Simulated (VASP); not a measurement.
# Ti3H in VASP: further runs, part 2 of 4

VASP 6.6.1.

## Step 3: Single point, PBE

File INCAR:

```
SYSTEM = Ti3H
PREC = Accurate ; ENCUT = 520
EDIFF = 1E-7 ; ISMEAR = 0
SIGMA = 0.1 ; LREAL = .FALSE.
LASPH = .TRUE. ; NELM = 60
ALGO = Normal ; ISIF = 2
LWAVE = .FALSE. ; LCHARG = .FALSE.
LDIPOL = .TRUE. ; IDIPOL = 3
DIPOL = 0.5 0.5 0.315 ; GGA = PE
NBANDS = 47
```

File KPOINTS:

```
regular mesh
0
G
  6 6 1
  0 0 0
```

File POSCAR:

```
Ti3H
1.0
    4.6037402166      0.0000000000      0.0000000000
   -2.3018701083      3.9869559800      0.0000000000
    0.0000000000      0.0000000000     22.4968207969
Ti H
6 2
Direct
    0.6666666667      0.3333333333      0.1778029010
    0.3333333333      0.6666666667      0.2195747826
    0.0000000000      0.0000000000      0.2613466643
    0.6666666667      0.3333333333      0.2980472831
    0.3333333333      0.6666666667      0.3304570154
    0.0000000000      0.0000000000      0.3776898467
    0.2757079166      0.7242920834      0.4261411372
    0.3909587501      0.6090412499      0.4261411372
```

Potentials or basis: VASP PAW PBE potentials, release 64 (Ti_sv, H).

Command:

```bash
$ cat potpaw_PBE.64/Ti_sv/POTCAR potpaw_PBE.64/H/POTCAR > POTCAR
$ mpirun -np 1 vasp_std > vasp.out
```

OUTCAR:

```text
SYSTEM = Ti3H
   PREC = Accurate
   ENCUT = 520
   EDIFF = 1E-7
   ISMEAR = 0
   LREAL = .FALSE.
   LASPH = .TRUE.
   NELM = 60
   ISIF = 2
   GGA = PE

 ion  position               nearest neighbor table
   1  0.667  0.333  0.178-   4 2.71   2 2.82   2 2.82   2 2.82
   2  0.333  0.667  0.220-   5 2.49   1 2.82   1 2.82   3 2.82   1 2.82   3 2.82   3 2.82
   3  0.000  0.000  0.261-   6 2.62   4 2.78   4 2.78   4 2.78   2 2.82   2 2.82   2 2.82
   4  0.667  0.333  0.298-   1 2.71   5 2.76   5 2.76   5 2.76   3 2.78   3 2.78   3 2.78
   5  0.333  0.667  0.330-   2 2.49   4 2.76   4 2.76   4 2.76   6 2.86   6 2.86   6 2.86
   6  0.000  0.000  0.378-   3 2.62   5 2.86   5 2.86   5 2.86
   7  0.276  0.724  0.426-
   8  0.391  0.609  0.426-

  LATTYP: Found a hexagonal cell.
 ALAT       =     4.6037402166
 C/A-ratio  =     4.8866399359

  Lattice vectors:

 A1 = (   4.6037402166,   0.0000000000,   0.0000000000)
 A2 = (  -2.3018701083,   3.9869559800,   0.0000000000)
 A3 = (   0.0000000000,   0.0000000000,  22.4968207969)

Analysis of symmetry for initial positions (statically):
=====================================================================
 Subroutine PRICEL returns:
 Original cell was already a primitive cell.

 Routine SETGRP: Setting up the symmetry group for a
 hexagonal supercell.

 Subroutine GETGRP returns: Found  2 space group operations
 (whereof  2 operations were pure point group operations)
 out of a pool of 24 trial point group operations.

The static configuration has the point symmetry C_1h.

Analysis of symmetry for dynamics (positions and initial velocities):
=====================================================================
 Subroutine PRICEL returns:
 Original cell was already a primitive cell.

 Routine SETGRP: Setting up the symmetry group for a
 hexagonal supercell.

 Subroutine GETGRP returns: Found  2 space group operations
 (whereof  2 operations were pure point group operations)
 out of a pool of 24 trial point group operations.

The dynamic configuration has the point symmetry C_1h.

 Subroutine INISYM returns: Found  2 space group operations
 (whereof  2 operations are pure point group operations),
 and found     1 'primitive' translations

----------------------------------------------------------------------------------------

                                     Primitive cell

  volume of cell :     412.9271

  direct lattice vectors                    reciprocal lattice vectors
     4.603740217  0.000000000  0.000000000     0.217214689  0.125408959  0.000000000
    -2.301870108  3.986955980  0.000000000     0.000000000  0.250817918  0.000000000
     0.000000000  0.000000000 22.496820797     0.000000000  0.000000000  0.044450725

  length of vectors
     4.603740217  4.603740217 22.496820797     0.250817918  0.250817918  0.044450725

  position of ions in fractional coordinates (direct lattice)
     0.666666667  0.333333333  0.177802901
     0.333333333  0.666666667  0.219574783
     0.000000000  0.000000000  0.261346664
     0.666666667  0.333333333  0.298047283
[... 56 lines left out ...]
  0.333333  0.333333  0.000000      2.000000
   k-points           NKPTS =     13   k-points in BZ     NKDIM =     13   number of bands    NBANDS=     47
   number of dos      NEDOS =    301   number of ions     NIONS =      8
   total plane-waves  NPLWV = 217728
   dimension x,y,z NGX =    36 NGY =   36 NGZ =  168
   dimension x,y,z NGXF=    72 NGYF=   72 NGZF=  336
   ions per type =               6   2
   NGX,Y,Z   is equivalent  to a cutoff of  13.00, 13.00, 12.41 a.u.
   NGXF,Y,Z  is equivalent  to a cutoff of  26.00, 26.00, 24.83 a.u.
 SYSTEM =  Ti3H
   PREC   = accura    normal or accurate (medium, high low for compatibility)
   ISTART =      0    job   : 0-new  1-cont  2-samecut
   ICHARG =      2    charge: 1-file 2-atom 10-const
   ISPIN  =      1    spin polarized calculation?
   LNONCOLLINEAR =      F non collinear calculations
   LSORBIT =      F    spin-orbit coupling
   LASPH  =      T    aspherical Exc in radial PAW
   ENCUT  =  520.0 eV  38.22 Ry    6.18 a.u.   8.56  8.56 41.83*2*pi/ulx,y,z
   NELM   =     60;   NELMIN=  2; NELMDL= -5     # of ELM steps
   EDIFF  = 0.1E-06   stopping-criterion for ELM
   LREAL  =      F    real-space projection
   EDIFFG = 0.1E-05   stopping-criterion for IOM
   NSW    =      0    number of steps for IOM
   IBRION =     -1    ionic relax: 0-MD 1-quasi-New 2-CG
   NFREE  =      0    steps in history (QN), initial steepest desc. (CG)
   ISIF   =      2    stress and relaxation
   ISYM   =      2    0-nonsym 1-usesym 2-fastsym
   POTIM  = 0.5000    time-step for ionic-motion
   TEBEG  =    0.0;   TEEND  =   0.0 temperature during run
   PSTRESS=    0.0 pullay stress
   NELECT =      74.0000    total number of electrons
   NUPDOWN=      -1.0000    fix difference up-down
   EMIN   =  10.00;   EMAX   =-10.00  energy-range for DOS
   EFERMI =   0.00;   METHOD = LEGACY
   ISMEAR =     0;   SIGMA  =   0.10  broadening in eV -4-tet -1-fermi 0-gaus
   EFERMI_NEDOS =   21; number of points for ismear=-14 and -15
   IALGO  =     38    algorithm
   IMIX   =      4    mixing-type and parameters
     AMIX     =   0.40;   BMIX     =  1.00
     AMIX_MAG =   1.60;   BMIX_MAG =  1.00
  volume/ion in A,a.u.               =      51.62       348.32
  Fermi-wavevector in a.u.,A,eV,Ry     =   0.922984  1.744187 11.590801  0.851900
  Thomas-Fermi vector in A             =   2.048571
   LORBIT       =      0    0 simple, 1 ext, 2 COOP (PROOUT), +10 PAW based schemes
   GGA     = PE    functional components
   LHFCALC =     F    Hartree Fock is set to
   AEXX    =    0.0000 exact exchange contribution
   IVDW    =     0    specifies the selected vdW correction
   LEPSILON=     F    determine dielectric tensor
   LRPA    =     F    only Hartree local field effects (RPA)
 non-spin polarized calculation
 Gauss-broadening in eV      SIGMA  =   0.10
  energy-cutoff  :      520.00
  volume of cell :      412.93
 maximum number of plane-waves:     11163
 NGX is ok and might be reduce to    36

 dipolmoment           0.000000      0.000000      0.168353 electrons x Angstroem

 number of electron      73.9999980 magnetization

 dipolmoment           0.000000      0.000000     -0.043517 electrons x Angstroem

 Free energy of the ion-electron system (eV)
  ---------------------------------------------------
  ext. energy  EPLUGINS =         0.00000000
  ---------------------------------------------------
  free energy    TOTEN  =       -48.56471861 eV

  energy without entropy =      -48.47287285  energy(sigma->0) =      -48.51879573

 E-fermi :  -0.1573     XC(G=0):  -4.0080

 val. band max:       -0.1598240482   @ k =   0.5000   0.0000   0.0000
 cond. band min:      -0.1454167809   @ k =   0.1667   0.1667   0.0000
 fundamental gap:      0.0144072672
 Fermi energy:        -0.1573112233

 k-point     1 :       0.0000    0.0000    0.0000
  band No.  band energies     occupation
      1     -57.2308      2.00000
      2     -57.1991      2.00000
      3     -56.6706      2.00000
      4     -56.5505      2.00000
      5     -56.5014      2.00000
      6     -56.4109      2.00000
[... 639 lines left out ...]
     46       1.2401      0.00000
     47       1.3704      0.00000

------------------------ aborting loop because EDIFF is reached ----------------------------------------

 vacuum level on the upper side and lower side of the slab       (xc-potential included)        -0.218         0.201

  FORCE on cell =-STRESS in cart. coord.  units (eV):
  Direction    XX          YY          ZZ          XY          YZ          ZX
  --------------------------------------------------------------------------------------
  -------------------------------------------------------------------------------------
  Total       -3.3958457     -3.5348199     -2.4365270     -0.1203552     -0.1776943      0.3077755
  in kB      -13.1760469    -13.7152736     -9.4538435     -0.4669840     -0.6894627      1.1941838
  external PRESSURE =     -12.1150547 kB  Pullay stress =       0.0000000 kB

 VOLUME and BASIS-vectors are now :
 -----------------------------------------------------------------------------
  energy-cutoff  :      520.00
  volume of cell :      412.93
      direct lattice vectors                 reciprocal lattice vectors
     4.603740217  0.000000000  0.000000000     0.217214689  0.125408959  0.000000000
    -2.301870108  3.986955980  0.000000000     0.000000000  0.250817918  0.000000000
     0.000000000  0.000000000 22.496820797     0.000000000  0.000000000  0.044450725

 POSITION                                       TOTAL-FORCE (eV/Angst)
 -----------------------------------------------------------------------------------
      2.30187      1.32899      4.00000        -0.007924      0.004575      0.034848
     -0.00000      2.65797      4.93973        -0.010783      0.006226      0.168765
      0.00000      0.00000      5.87947        -0.026791      0.015468     -0.395250
      2.30187      1.32899      6.70512         0.000622     -0.000359     -0.172452
     -0.00000      2.65797      7.43423        -0.076277      0.044039      1.697636
      0.00000      0.00000      8.49682         0.044346     -0.025603     -0.266128
     -0.39794      2.88772      9.58682         0.368779     -0.212915     -0.519793
      0.39794      2.42822      9.58682        -0.291972      0.168570     -0.547626
 -----------------------------------------------------------------------------------
    total drift:                                0.000005     -0.000003      0.000426

  FREE ENERGIE OF THE ION-ELECTRON SYSTEM (eV)
  ---------------------------------------------------
  free  energy   TOTEN  =       -48.5647186089 eV

  energy  without entropy=      -48.4728728474  energy(sigma->0) =      -48.51879573

 vacuum level on the upper side and lower side of the slab         2.832         3.260
```

Wall time 6.9 min (1 thread of AMD EPYC 9R45 (Zen 5), shared host); peak memory 0.53 GiB.

Results:

| Item | Value |
| --- | --- |
| Free energy | -48.5647 eV |
| Largest force | 1.700 eV/Å |
| Band gap on the k mesh | zero (bands 37 and 38 overlap by 0.19 eV) |

Forces on the atoms (eV/Å):
```
Ti  -0.008  0.005  0.035
Ti  -0.011  0.006  0.169
Ti  -0.027  0.015 -0.395
Ti   0.001  0.000 -0.172
Ti  -0.076  0.044  1.698
Ti   0.044 -0.026 -0.266
H    0.369 -0.213 -0.520
H   -0.292  0.169 -0.548
```

(Continued in part 3 of 4.)

The gap in the log of VASP goes by the Fermi energy; the results here count the filled bands.